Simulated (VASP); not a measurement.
# TiC (Fm-3m) in VASP: single point with PBE

Aim: the single point of TiC with PBE.

All numbers are computed with VASP 6.6.1; they aren't measurements. Logs are shortened: lines on timing, memory, paths and dates and some standing lists are left out, and cuts for length are marked.

## (1) The cell of the first run

It takes space group Fm-3m (No. 225, cubic). The conventional cell has a = 4.333 Å, b = 4.333 Å, c = 4.333 Å, α = 90.00°, β = 90.00°, γ = 90.00°. Within 2.9 Å of Ti (site symmetry m-3m) lie 6 C at 2.17 Å. Within 2.9 Å of C (site symmetry m-3m) lie 6 Ti at 2.17 Å.

## (2) Single point, PBE

File INCAR:

```
SYSTEM = TiC
ALGO = Normal
EDIFF = 1E-6
ENCUT = 600
GGA = PE
GGA_COMPAT = .FALSE.
ISIF = 2
ISMEAR = 0
LASPH = .TRUE.
LCHARG = .FALSE.
LREAL = .FALSE.
LWAVE = .FALSE.
NBANDS = 15
NELM = 120
PREC = Accurate
SIGMA = 0.1
```

File KPOINTS:

```
k-points
0
G
  16 16 16
  0 0 0
```

File POSCAR:

```
TiC
1.0
    0.0000000000      2.1662958987      2.1662958987
    2.1662958987      0.0000000000      2.1662958987
    2.1662958987      2.1662958987      0.0000000000
Ti C
1 1
Direct
    0.0000000000      0.0000000000      0.0000000000
    0.5000000000      0.5000000000      0.5000000000
```

Potentials or basis: VASP PAW PBE potentials, release 64 (Ti_sv, C).

On the command line:

```console
$ cat potpaw_PBE.64/Ti_sv/POTCAR potpaw_PBE.64/C/POTCAR > POTCAR
$ mpirun -np 1 vasp_std > vasp.out
```

OUTCAR:

```text
SYSTEM = TiC
   EDIFF = 1E-6
   ENCUT = 600
   GGA = PE
   ISIF = 2
   ISMEAR = 0
   LASPH = .TRUE.
   LREAL = .FALSE.
   NELM = 120
   PREC = Accurate

 ion  position               nearest neighbor table
   1  0.000  0.000  0.000-   2 2.17   2 2.17   2 2.17   2 2.17   2 2.17   2 2.17
   2  0.500  0.500  0.500-   1 2.17   1 2.17   1 2.17   1 2.17   1 2.17   1 2.17

  LATTYP: Found a face centered cubic cell.
 ALAT       =     4.3325917974

  Lattice vectors:

 A1 = (   0.0000000000,   2.1662958987,   2.1662958987)
 A2 = (   2.1662958987,   0.0000000000,   2.1662958987)
 A3 = (   2.1662958987,   2.1662958987,   0.0000000000)

Analysis of symmetry for initial positions (statically):
=====================================================================
 Subroutine PRICEL returns:
 Original cell was already a primitive cell.

 Routine SETGRP: Setting up the symmetry group for a
 face centered cubic supercell.

 Subroutine GETGRP returns: Found 48 space group operations
 (whereof 48 operations were pure point group operations)
 out of a pool of 48 trial point group operations.

The static configuration has the point symmetry O_h .

Analysis of symmetry for dynamics (positions and initial velocities):
=====================================================================
 Subroutine PRICEL returns:
 Original cell was already a primitive cell.

 Routine SETGRP: Setting up the symmetry group for a
 face centered cubic supercell.

 Subroutine GETGRP returns: Found 48 space group operations
 (whereof 48 operations were pure point group operations)
 out of a pool of 48 trial point group operations.

The dynamic configuration has the point symmetry O_h .

 Subroutine INISYM returns: Found 48 space group operations
 (whereof 48 operations are pure point group operations),
 and found     1 'primitive' translations

----------------------------------------------------------------------------------------

                                     Primitive cell

  volume of cell :      20.3322

  direct lattice vectors                    reciprocal lattice vectors
     0.000000000  2.166295899  2.166295899    -0.230808728  0.230808728  0.230808728
     2.166295899  0.000000000  2.166295899     0.230808728 -0.230808728  0.230808728
     2.166295899  2.166295899  0.000000000     0.230808728  0.230808728 -0.230808728

  length of vectors
     3.063605040  3.063605040  3.063605040     0.399772443  0.399772443  0.399772443

  position of ions in fractional coordinates (direct lattice)
[... 90 lines left out ...]
   NELECT =      16.0000    total number of electrons
   NUPDOWN=      -1.0000    fix difference up-down
   EMIN   =  10.00;   EMAX   =-10.00  energy-range for DOS
   EFERMI =   0.00;   METHOD = LEGACY
   ISMEAR =     0;   SIGMA  =   0.10  broadening in eV -4-tet -1-fermi 0-gaus
   EFERMI_NEDOS =   21; number of points for ismear=-14 and -15
   IALGO  =     38    algorithm
   IMIX   =      4    mixing-type and parameters
     AMIX     =   0.40;   BMIX     =  1.00
     AMIX_MAG =   1.60;   BMIX_MAG =  1.00
  volume/ion in A,a.u.               =      10.17        68.60
  Fermi-wavevector in a.u.,A,eV,Ry     =   1.511427  2.856182 31.081288  2.284410
  Thomas-Fermi vector in A             =   2.621485
   LORBIT       =      0    0 simple, 1 ext, 2 COOP (PROOUT), +10 PAW based schemes
   GGA     = PE    functional components
   LHFCALC =     F    Hartree Fock is set to
   AEXX    =    0.0000 exact exchange contribution
   IVDW    =     0    specifies the selected vdW correction
   LEPSILON=     F    determine dielectric tensor
   LRPA    =     F    only Hartree local field effects (RPA)
 non-spin polarized calculation
 Gauss-broadening in eV      SIGMA  =   0.10
  energy-cutoff  :      600.00
  volume of cell :       20.33
 maximum number of plane-waves:       700
   NGX = 13   NGY = 13   NGZ = 13

 number of electron      16.0000000 magnetization

 Free energy of the ion-electron system (eV)
  ---------------------------------------------------
  ext. energy  EPLUGINS =         0.00000000
  ---------------------------------------------------
  free energy    TOTEN  =       -18.71008637 eV

  energy without entropy =      -18.70805052  energy(sigma->0) =      -18.70906845

 E-fermi :   9.3970     XC(G=0): -12.6935

 val. band max:        9.3781876808   @ k =  -0.0625   0.0625   0.0000
 cond. band min:       9.3993993770   @ k =   0.1250   0.1250   0.0000
 fundamental gap:      0.0212116963
 Fermi energy:         9.3969871143

 k-point     1 :       0.0000    0.0000    0.0000
  band No.  band energies     occupation
      1     -47.1883      2.00000
      2     -23.2133      2.00000
      3     -23.2133      2.00000
      4     -23.2133      2.00000
      5      -2.9899      2.00000
      6      10.0962      0.00000
      7      10.0962      0.00000
      8      10.0962      0.00000
      9      11.0786      0.00000
     10      11.0786      0.00000
     11      11.0786      0.00000
     12      11.1139      0.00000
     13      11.1139      0.00000
     14      19.8734      0.00000
[... 401 lines left out ...]
      2     -23.2598      2.00000
      3     -23.2262      2.00000
      4     -23.2145      2.00000
      5      -2.7574      2.00000
      6       9.1852      1.99725
      7       9.3708      1.28899
      8       9.3782      1.20966
      9      10.2067      0.00000
     10      10.7807      0.00000
     11      11.6676      0.00000
     12      12.2235      0.00000
     13      13.0849      0.00000
     14      20.2811      0.00000
     15      23.5002      0.00000

 [... further k-points ...]

------------------------ aborting loop because EDIFF is reached ----------------------------------------

  FORCE on cell =-STRESS in cart. coord.  units (eV):
  Direction    XX          YY          ZZ          XY          YZ          ZX
  --------------------------------------------------------------------------------------
  -------------------------------------------------------------------------------------
  Total        0.0185241      0.0185241      0.0185241      0.0000000      0.0000000      0.0000000
  in kB        1.4597034      1.4597034      1.4597034      0.0000000      0.0000000      0.0000000
  external PRESSURE =       1.4597034 kB  Pullay stress =       0.0000000 kB

 VOLUME and BASIS-vectors are now :
 -----------------------------------------------------------------------------
  energy-cutoff  :      600.00
  volume of cell :       20.33
      direct lattice vectors                 reciprocal lattice vectors
     0.000000000  2.166295899  2.166295899    -0.230808728  0.230808728  0.230808728
     2.166295899  0.000000000  2.166295899     0.230808728 -0.230808728  0.230808728
     2.166295899  2.166295899  0.000000000     0.230808728  0.230808728 -0.230808728

 POSITION                                       TOTAL-FORCE (eV/Angst)
 -----------------------------------------------------------------------------------
      0.00000      0.00000      0.00000         0.000000      0.000000      0.000000
      2.16630      2.16630      2.16630        -0.000000      0.000000      0.000000
 -----------------------------------------------------------------------------------
    total drift:                                0.000000     -0.000000     -0.000000

  FREE ENERGIE OF THE ION-ELECTRON SYSTEM (eV)
  ---------------------------------------------------
  free  energy   TOTEN  =       -18.7100863750 eV

  energy  without entropy=      -18.7080505235  energy(sigma->0) =      -18.70906845
```

Wall time 43 s (1 thread of Intel Xeon (Emerald Rapids), shared host); peak memory 0.18 GiB.

Results:

```
Free energy            : -18.7101 eV
Pressure               : 0.1 GPa
Band gap on the k mesh : zero (bands 8 and 9 overlap by 1.10 eV)
```

Levels at points of the mesh, in eV from the Fermi level:
| k point | band 6 | band 7 | band 8 | band 9 | band 10 | band 11 |
| --- | --- | --- | --- | --- | --- | --- |
| (0.00, 0.00, 0.00) | 0.70 | 0.70 | 0.70 | 1.68 | 1.68 | 1.68 |
| (0.50, 0.00, 0.00) | -5.83 | -2.89 | -2.89 | 2.92 | 2.92 | 4.10 |
| (0.50, 0.50, 0.00) | -3.42 | -1.61 | -0.03 | -0.03 | 2.71 | 3.52 |

The gap in the log of VASP goes by the Fermi energy; the results here count the filled bands.